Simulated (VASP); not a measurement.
# CsCl (Fm-3m) in VASP: notebook

The runs below take CsCl through single point, with PBE.

Everything below comes from runs of VASP 6.6.1. Logs are shortened: lines on timing, memory, paths and dates and some standing lists are left out, and cuts for length are marked.

## (1) The cell of the first run

The structure is cubic, space group Fm-3m (No. 225). The conventional cell has a = 6.866 Å, b = 6.866 Å, c = 6.866 Å, α = 90.00°, β = 90.00°, γ = 90.00°. Cs (site symmetry m-3m) has 6 Cl at 3.43 Å within 4.5 Å. Within 4.5 Å of Cl (site symmetry m-3m) lie 6 Cs at 3.43 Å.

## (2) Single point, PBE (strained)

INCAR

```
PREC = Accurate
ENCUT = 500
EDIFF = 1E-6
ISMEAR = 0
SIGMA = 0.02
LREAL = False
LASPH = True
NELM = 120
ALGO = Normal
ISIF = 2
LWAVE = False
LCHARG = False
GGA = PE
NBANDS = 15
GGA_COMPAT = False
```

KPOINTS

```
Automatic mesh
0
Gamma
  6 6 6
```

POSCAR

```
CsCl
1.0
    0.0000000000      3.4328853000      3.4328853000
    3.4328853000      0.0000000000      3.4328853000
    3.4328853000      3.4328853000      0.0000000000
Cs Cl
1 1
Direct
    0.0000000000      0.0000000000      0.0000000000
    0.5000000000      0.5000000000      0.5000000000
```

Potentials or basis: VASP PAW PBE potentials, release 64 (Cs_sv, Cl).

On the command line:

```sh
$ cat potpaw_PBE.64/Cs_sv/POTCAR potpaw_PBE.64/Cl/POTCAR > POTCAR
$ mpirun -np 1 vasp_std > vasp.out
```

OUTCAR:

```text
PREC = Accurate
   ENCUT = 500
   EDIFF = 1E-6
   ISMEAR = 0
   LREAL = False
   LASPH = True
   NELM = 120
   ISIF = 2
   GGA = PE

 ion  position               nearest neighbor table
   1  0.000  0.000  0.000-
   2  0.500  0.500  0.500-

  LATTYP: Found a face centered cubic cell.
 ALAT       =     6.8657706000

  Lattice vectors:

 A1 = (   0.0000000000,   3.4328853000,   3.4328853000)
 A2 = (   3.4328853000,   0.0000000000,   3.4328853000)
 A3 = (   3.4328853000,   3.4328853000,   0.0000000000)

Analysis of symmetry for initial positions (statically):
=====================================================================
 Subroutine PRICEL returns:
 Original cell was already a primitive cell.

 Routine SETGRP: Setting up the symmetry group for a
 face centered cubic supercell.

 Subroutine GETGRP returns: Found 48 space group operations
 (whereof 48 operations were pure point group operations)
 out of a pool of 48 trial point group operations.

The static configuration has the point symmetry O_h .

Analysis of symmetry for dynamics (positions and initial velocities):
=====================================================================
 Subroutine PRICEL returns:
 Original cell was already a primitive cell.

 Routine SETGRP: Setting up the symmetry group for a
 face centered cubic supercell.

 Subroutine GETGRP returns: Found 48 space group operations
 (whereof 48 operations were pure point group operations)
 out of a pool of 48 trial point group operations.

The dynamic configuration has the point symmetry O_h .

 Subroutine INISYM returns: Found 48 space group operations
 (whereof 48 operations are pure point group operations),
 and found     1 'primitive' translations

----------------------------------------------------------------------------------------

                                     Primitive cell

  volume of cell :      80.9111

  direct lattice vectors                    reciprocal lattice vectors
     0.000000000  3.432885300  3.432885300    -0.145650075  0.145650075  0.145650075
     3.432885300  0.000000000  3.432885300     0.145650075 -0.145650075  0.145650075
     3.432885300  3.432885300  0.000000000     0.145650075  0.145650075 -0.145650075

  length of vectors
     4.854832949  4.854832949  4.854832949     0.252273329  0.252273329  0.252273329

  position of ions in fractional coordinates (direct lattice)
     0.000000000  0.000000000  0.000000000
     0.500000000  0.500000000  0.500000000

  ion indices of the primitive-cell ions
   primitive index   ion index
                 1           1
                 2           2

----------------------------------------------------------------------------------------

 KPOINTS: Automatic mesh

Automatic generation of k-mesh.
 Grid dimensions read from file:
 generate k-points for:    6    6    6

 Generating k-lattice:

  Cartesian coordinates                     Fractional coordinates (reciprocal lattice)
    -0.024275012  0.024275012  0.024275012     0.166666667  0.000000000  0.000000000
     0.024275012 -0.024275012  0.024275012     0.000000000  0.166666667  0.000000000
     0.024275012  0.024275012 -0.024275012     0.000000000  0.000000000  0.166666667

  Length of vectors
     0.042045555  0.042045555  0.042045555

  Shift w.r.t. Gamma in fractional coordinates (k-lattice)
     0.000000000  0.000000000  0.000000000

 Subroutine IBZKPT returns following result:
 ===========================================

 Found     16 irreducible k-points:

 Following reciprocal coordinates:
            Coordinates               Weight
  0.000000  0.000000  0.000000      1.000000
  0.166667  0.000000  0.000000      8.000000
  0.333333  0.000000  0.000000      8.000000
  0.500000  0.000000  0.000000      4.000000
  0.166667  0.166667  0.000000      6.000000
  0.333333  0.166667  0.000000     24.000000
[... 8 lines left out ...]
 -0.333333  0.333333  0.166667     24.000000
 -0.333333  0.500000  0.166667     12.000000
   k-points           NKPTS =     16   k-points in BZ     NKDIM =     16   number of bands    NBANDS=     15
   number of dos      NEDOS =    301   number of ions     NIONS =      2
   total plane-waves  NPLWV =  46656
   dimension x,y,z NGX =    36 NGY =   36 NGZ =   36
   dimension x,y,z NGXF=    72 NGYF=   72 NGZF=   72
   ions per type =               1   1
   NGX,Y,Z   is equivalent  to a cutoff of  12.33, 12.33, 12.33 a.u.
   NGXF,Y,Z  is equivalent  to a cutoff of  24.66, 24.66, 24.66 a.u.
 SYSTEM =  unknown system
   PREC   = accura    normal or accurate (medium, high low for compatibility)
   ISTART =      0    job   : 0-new  1-cont  2-samecut
   ICHARG =      2    charge: 1-file 2-atom 10-const
   ISPIN  =      1    spin polarized calculation?
   LNONCOLLINEAR =      F non collinear calculations
   LSORBIT =      F    spin-orbit coupling
   LASPH  =      T    aspherical Exc in radial PAW
   ENCUT  =  500.0 eV  36.75 Ry    6.06 a.u.   8.85  8.85  8.85*2*pi/ulx,y,z
   NELM   =    120;   NELMIN=  2; NELMDL= -5     # of ELM steps
   EDIFF  = 0.1E-05   stopping-criterion for ELM
   LREAL  =      F    real-space projection
   EDIFFG = 0.1E-04   stopping-criterion for IOM
   NSW    =      0    number of steps for IOM
   IBRION =     -1    ionic relax: 0-MD 1-quasi-New 2-CG
   NFREE  =      0    steps in history (QN), initial steepest desc. (CG)
   ISIF   =      2    stress and relaxation
   ISYM   =      2    0-nonsym 1-usesym 2-fastsym
   POTIM  = 0.5000    time-step for ionic-motion
   TEBEG  =    0.0;   TEEND  =   0.0 temperature during run
   PSTRESS=    0.0 pullay stress
   NELECT =      16.0000    total number of electrons
   NUPDOWN=      -1.0000    fix difference up-down
   EMIN   =  10.00;   EMAX   =-10.00  energy-range for DOS
   EFERMI =   0.00;   METHOD = LEGACY
   ISMEAR =     0;   SIGMA  =   0.02  broadening in eV -4-tet -1-fermi 0-gaus
   EFERMI_NEDOS =   21; number of points for ismear=-14 and -15
   IALGO  =     38    algorithm
   IMIX   =      4    mixing-type and parameters
     AMIX     =   0.40;   BMIX     =  1.00
     AMIX_MAG =   1.60;   BMIX_MAG =  1.00
  volume/ion in A,a.u.               =      40.46       273.01
  Fermi-wavevector in a.u.,A,eV,Ry     =   0.953774  1.802372 12.377017  0.909685
  Thomas-Fermi vector in A             =   2.082460
   LORBIT       =      0    0 simple, 1 ext, 2 COOP (PROOUT), +10 PAW based schemes
   GGA     = PE    functional components
   LHFCALC =     F    Hartree Fock is set to
   AEXX    =    0.0000 exact exchange contribution
   IVDW    =     0    specifies the selected vdW correction
   LEPSILON=     F    determine dielectric tensor
   LRPA    =     F    only Hartree local field effects (RPA)
 non-spin polarized calculation
 Gauss-broadening in eV      SIGMA  =   0.02
  energy-cutoff  :      500.00
  volume of cell :       80.91
 maximum number of plane-waves:      2085
   NGX = 17   NGY = 17   NGZ = 17

 number of electron      16.0000001 magnetization

 Free energy of the ion-electron system (eV)
  ---------------------------------------------------
  ext. energy  EPLUGINS =         0.00000000
  ---------------------------------------------------
  free energy    TOTEN  =        -6.60436527 eV

  energy without entropy =       -6.60436527  energy(sigma->0) =       -6.60436527

 E-fermi :  -1.1902     XC(G=0):  -7.4631

 val. band max:       -1.2814171973   @ k =   0.5000   0.5000   0.0000
 cond. band min:       3.7812026815   @ k =   0.0000   0.0000   0.0000
 fundamental gap:      5.0626198787
 Fermi energy:        -1.1901970144

 k-point     1 :       0.0000    0.0000    0.0000
  band No.  band energies     occupation
      1     -20.1445      2.00000
      2     -13.2514      2.00000
      3      -6.8516      2.00000
      4      -6.8516      2.00000
      5      -6.8516      2.00000
      6      -1.3453      2.00000
      7      -1.3453      2.00000
      8      -1.3453      2.00000
      9       3.7812      0.00000
     10       5.7446      0.00000
     11       5.7446      0.00000
     12       5.7446      0.00000
     13       6.7037      0.00000
     14       6.7037      0.00000
     15       9.6530      0.00000

 k-point     2 :       0.1667    0.0000    0.0000
  band No.  band energies     occupation
      1     -20.1329      2.00000
      2     -13.2723      2.00000
      3      -6.8815      2.00000
      4      -6.8543      2.00000
      5      -6.8543      2.00000
      6      -1.5511      2.00000
      7      -1.4545      2.00000
      8      -1.4545      2.00000
      9       4.3878      0.00000
     10       5.6434      0.00000
     11       6.0676      0.00000
     12       6.0676      0.00000
     13       7.1345      0.00000
     14       7.1345      0.00000
     15      10.6135      0.00000

 k-point     3 :       0.3333    0.0000    0.0000
  band No.  band energies     occupation
      1     -20.1097      2.00000
      2     -13.3142      2.00000
      3      -6.9409      2.00000
      4      -6.8594      2.00000
      5      -6.8594      2.00000
      6      -1.8943      2.00000
      7      -1.6583      2.00000
      8      -1.6583      2.00000
      9       5.5175      0.00000
     10       5.9609      0.00000
     11       6.9248      0.00000
     12       6.9248      0.00000
     13       8.2347      0.00000
     14       8.2347      0.00000
     15      10.9840      0.00000
[... 199 lines left out ...]
 k-point    15 :      -0.3333    0.3333    0.1667
  band No.  band energies     occupation
      1     -20.0891      2.00000
      2     -13.3013      2.00000
      3      -7.1478      2.00000
      4      -7.1308      2.00000
      5      -6.8783      2.00000
      6      -1.8128      2.00000
      7      -1.4564      2.00000
      8      -1.4244      2.00000
      9       5.6997      0.00000
     10       5.8170      0.00000
     11       7.1968      0.00000
     12       8.1904      0.00000
     13       8.7470      0.00000
     14       9.1251      0.00000
     15      10.0742      0.00000

 k-point    16 :      -0.3333    0.5000    0.1667
  band No.  band energies     occupation
      1     -20.0864      2.00000
      2     -13.2839      2.00000
      3      -7.2878      2.00000
      4      -7.1348      2.00000
      5      -6.9218      2.00000
      6      -1.6663      2.00000
      7      -1.3156      2.00000
      8      -1.3037      2.00000
      9       4.8433      0.00000
     10       6.5917      0.00000
     11       6.7982      0.00000
     12       8.3076      0.00000
     13       8.6062      0.00000
     14       9.2015      0.00000
     15      10.2815      0.00000

------------------------ aborting loop because EDIFF is reached ----------------------------------------

  FORCE on cell =-STRESS in cart. coord.  units (eV):
  Direction    XX          YY          ZZ          XY          YZ          ZX
  --------------------------------------------------------------------------------------
  -------------------------------------------------------------------------------------
  Total        0.7162155      0.7162155      0.7162155      0.0000000     -0.0000000      0.0000000
  in kB       14.1822929     14.1822929     14.1822929      0.0000000     -0.0000000      0.0000000
  external PRESSURE =      14.1822929 kB  Pullay stress =       0.0000000 kB

 VOLUME and BASIS-vectors are now :
 -----------------------------------------------------------------------------
  energy-cutoff  :      500.00
  volume of cell :       80.91
      direct lattice vectors                 reciprocal lattice vectors
     0.000000000  3.432885300  3.432885300    -0.145650075  0.145650075  0.145650075
     3.432885300  0.000000000  3.432885300     0.145650075 -0.145650075  0.145650075
     3.432885300  3.432885300  0.000000000     0.145650075  0.145650075 -0.145650075

 POSITION                                       TOTAL-FORCE (eV/Angst)
 -----------------------------------------------------------------------------------
      0.00000      0.00000      0.00000         0.000000      0.000000      0.000000
      3.43289      3.43289      3.43289        -0.000000     -0.000000     -0.000000
 -----------------------------------------------------------------------------------
    total drift:                                0.000000      0.000000      0.000000

  FREE ENERGIE OF THE ION-ELECTRON SYSTEM (eV)
  ---------------------------------------------------
  free  energy   TOTEN  =        -6.6043652664 eV

  energy  without entropy=       -6.6043652664  energy(sigma->0) =       -6.60436527
```

Wall time 39 s (1 thread of Intel Xeon 8259CL, shared host); peak memory 0.18 GiB.

Results:

```yaml
Free_energy: -6.6044 eV
Pressure: 1.4 GPa
Band_gap_on_the_k_mesh: 5.06 eV (least direct gap 5.13 eV)
```

Caveat: the cell differs from its parent crystal (strained); spin-orbit coupling is left out, which moves the levels of the heavy elements.

## (3) Single point, PBE (strained)

INCAR

```
SYSTEM = CsCl
PREC     = Accurate       ! precision mode
ENCUT    = 500            ! plane-wave cutoff, eV
EDIFF    = 1E-6           ! SCF threshold, eV
ISMEAR   = 0              ! smearing method
SIGMA    = 0.02           ! smearing width, eV
LREAL    = .FALSE.        ! projectors in reciprocal space
LASPH    = .TRUE.         ! aspherical terms in the spheres
NELM     = 120            ! most SCF steps
ALGO     = Normal         ! electronic algorithm
ISIF     = 2              ! what is computed and relaxed
LWAVE    = .FALSE.        ! write WAVECAR
LCHARG   = .TRUE.         ! write CHGCAR
GGA      = PE             ! functional
LELF     = .TRUE.         ! ELF
LVHAR    = .TRUE.       
NBANDS   = 15             ! bands
GGA_COMPAT= .FALSE.
```

KPOINTS

```
regular mesh
0
G
  6 6 6
  0 0 0
```

POSCAR

```
CsCl
1.0
    0.0000000000      3.6161775000      3.6161775000
    3.6161775000      0.0000000000      3.6161775000
    3.6161775000      3.6161775000      0.0000000000
Cs Cl
1 1
Direct
    0.0000000000      0.0000000000      0.0000000000
    0.5000000000      0.5000000000      0.5000000000
```

Potentials or basis: VASP PAW PBE potentials, release 64 (Cs_sv, Cl).

On the command line:

```sh
$ cat potpaw_PBE.64/Cs_sv/POTCAR potpaw_PBE.64/Cl/POTCAR > POTCAR
$ mpirun -np 1 vasp_std > vasp.out
```

Run time: 56 s. Hardware: 1 thread of Intel Xeon 8259CL, shared host; peak memory 0.21 GiB.

The run converged. Its results:

- Free energy: -6.6250 eV
- Pressure: -0.7 GPa
- Band gap on the k mesh: 4.65 eV

Levels at points of the mesh, in eV from the valence-band top:
| k point | band 4 | band 5 | band 6 | band 7 | band 8 | band 9 | band 10 | band 11 | band 12 | band 13 |
| --- | --- | --- | --- | --- | --- | --- | --- | --- | --- | --- |
| (0.00, 0.00, 0.00) | -5.89 | -5.89 | 0.00 | 0.00 | 0.00 | 4.65 | 6.95 | 6.95 | 6.95 | 7.79 |
| (0.50, 0.00, 0.00) | -5.91 | -5.91 | -0.52 | -0.27 | -0.27 | 6.69 | 7.45 | 8.39 | 8.39 | 10.00 |
| (0.50, 0.50, 0.00) | -6.01 | -6.01 | -0.06 | -0.01 | -0.01 | 5.55 | 6.99 | 8.69 | 8.71 | 9.29 |

Caveat: the cell differs from its parent crystal (strained); spin-orbit coupling is left out, which moves the levels of the heavy elements.
